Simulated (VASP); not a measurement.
Write the native input for VASP 6.6.1 that does the following.

```yaml
Task: relaxation of cell and atoms
Functional: PBEsol
Potentials_or_basis: VASP PAW PBE potentials, release 64 (Al, N)
Cutoff: 600 eV
k_mesh: 16 × 16 × 16
Occupations: gaussian, width 0.02 eV
Spin: no spin polarisation
Target_pressure: 40 GPa
Dipole_correction: no
Further_INCAR_settings: ALGO = Normal; EDIFF = 1e-07; IBRION = 2; EDIFFG = -0.004; NSW = 70; ISIF = 3
```

The structure of AlN lies in POSCAR:

```
AlN
1.0
    0.0000000000      1.9597060133      1.9597060133
    1.9597060133      0.0000000000      1.9597060133
    1.9597060133      1.9597060133      0.0000000000
Al N
1 1
Direct
    0.5000000000      0.5000000000      0.5000000000
    0.0000000000      0.0000000000      0.0000000000
```

One way to write it, as run:

INCAR

```
PREC = Accurate
ENCUT = 600
EDIFF = 1E-7
ISMEAR = 0
SIGMA = 0.02
LREAL = F
LASPH = T
NELM = 120
ALGO = Normal
ISIF = 3
LWAVE = F
LCHARG = F
GGA = PS
IBRION = 2
NSW = 70
EDIFFG = -0.004
PSTRESS = 400.0
GGA_COMPAT = F
NELMIN = 4
```

KPOINTS

```
regular mesh
0
Gamma
  16 16 16
```

Potentials or basis: VASP PAW PBE potentials, release 64 (Al, N).

Command:

```console
$ cat potpaw_PBE.64/Al/POTCAR potpaw_PBE.64/N/POTCAR > POTCAR
$ mpirun -np 1 vasp_std > vasp.out
```

Results of the run:

| Item | Value |
| --- | --- |
| Relaxed volume | 7.34 Å³/atom |
| Relaxed cell | a = 2.748 Å, b = 2.748 Å, c = 2.748 Å, α = 60.00°, β = 60.00°, γ = 60.00° |
| Space group after relaxing (to 0.1 Å) | Fm-3m (No. 225) |
| Energy change on relaxing (the run minimises the enthalpy) | +41.5 meV/atom |
| Ionic steps | 6 |
| Pressure after relaxing | 40.0 GPa |
| Band gap on the k mesh | 4.90 eV (least direct gap 7.49 eV) |

Caveat: the cell is relaxed towards a set pressure, so the run minimises the enthalpy, not the energy; the PAW data sets were made with another functional, which shifts forces and pressure a little.

Wall time 33 s on 1 thread of Intel Xeon 8259CL, with other jobs on the host, peak memory 0.15 GiB.
